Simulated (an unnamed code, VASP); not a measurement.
## Two plane-wave programs on N

```
N
1.0
     3.33868    0.00000    0.00000
    -1.66934    2.89138    0.00000
     0.00000    0.00000    6.12560
N
2
Direct
  0.33333 0.66667 0.25000
  0.66667 0.33333 0.75000
```

Change from the starting cell: strain -0.080 along x and y, +0.040 along z, atoms carried along.

Alike in both runs: task single point; functional LDA; k mesh 15 × 15 × 8; occupations gaussian, width 0.15 eV; no spin polarisation.

|  | VASP | unnamed code |
| --- | --- | --- |
| version | VASP 6.6.1 | unnamed code |
| potentials or method | VASP PAW LDA potentials, release 64 (N) | scalar-relativistic, plane waves, PAW |
| plane-wave cutoff (eV) | 520 | 420 |
| valence electrons in the cell | 10 | 10 |

```tsv
	VASP	unnamed code	unnamed code less VASP
gap on the k mesh at the Fermi level (eV)	none	none	-
pressure (GPa)	-11.3	-11.2	+0.10
traceless stress, the component that is largest in VASP (GPa)	2.88	2.90	+0.020
```

LDA's correlation is that of Perdew and Zunger in VASP and of Perdew and Wang (1992) in the unnamed code. A gap of «none» marks a metal or a gap that the smearing closes.
